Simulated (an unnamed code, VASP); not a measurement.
SrScH6: VASP beside the unnamed code

```xyz
8
Lattice="4.1518 0.0000 0.0000 0.0000 4.1518 0.0000 0.0000 0.0000 4.1518" Properties=species:S:1:pos:R:3 pbc="T T T"
Sr    0.0000    0.0000    0.0000
Sc    2.0759    2.0759    2.0759
H     0.0000    2.0759    2.9271
H     2.0759    1.2247    0.0000
H     2.9271    0.0000    2.0759
H     0.0000    2.0759    1.2247
H     2.0759    2.9271    0.0000
H     1.2247    0.0000    2.0759
```

Change from the starting cell: species swapped into the AlSiMo6 type (Pm-3, No. 200).

Alike in both runs: functional PBE; k mesh 10 × 10 × 10; occupations gaussian, width 0.1 eV; no spin polarisation.

The unnamed code relaxed the structure, and its values are those at the end. VASP's run is a single point on that final structure, the one shown.

|  | VASP | unnamed code |
| --- | --- | --- |
| version | VASP 6.6.1 | unnamed code |
| potentials or method | VASP PAW PBE potentials, release 64 (Sr_sv, Sc_sv, H) | scalar-relativistic, plane waves, PAW |
| plane-wave cutoff (eV) | 520 | 420 |
| valence electrons in the cell | 27 | 27 |

|  | VASP | unnamed code | unnamed code less VASP |
| --- | --- | --- | --- |
| gap on the k mesh at the Fermi level (eV) | none | none | - |
| pressure (GPa) | 0.1 | 0.0 | -0.10 |

A gap of «none» marks a metal or a gap that the smearing closes.

How long it took:

|  | VASP | unnamed code |
| --- | --- | --- |
| wall time | not given | 30 s |
| run on | 1 core | 1 thread |
| processor | Intel Xeon Platinum 8488C (Sapphire Rapids) | Arm Neoverse V1 |
| launch command | `mpirun -np 1 vasp_std > vasp.out` | `dft run input.yaml --threads 1 --pin off --max-ram 2048MiB --backend cpu --events-out ev --progress --plain --runs-dir out` |

Each run was timed once on a shared host, so it is rough. The unnamed code's time covers its whole relaxation, of 4 steps. The unnamed code was a development build.
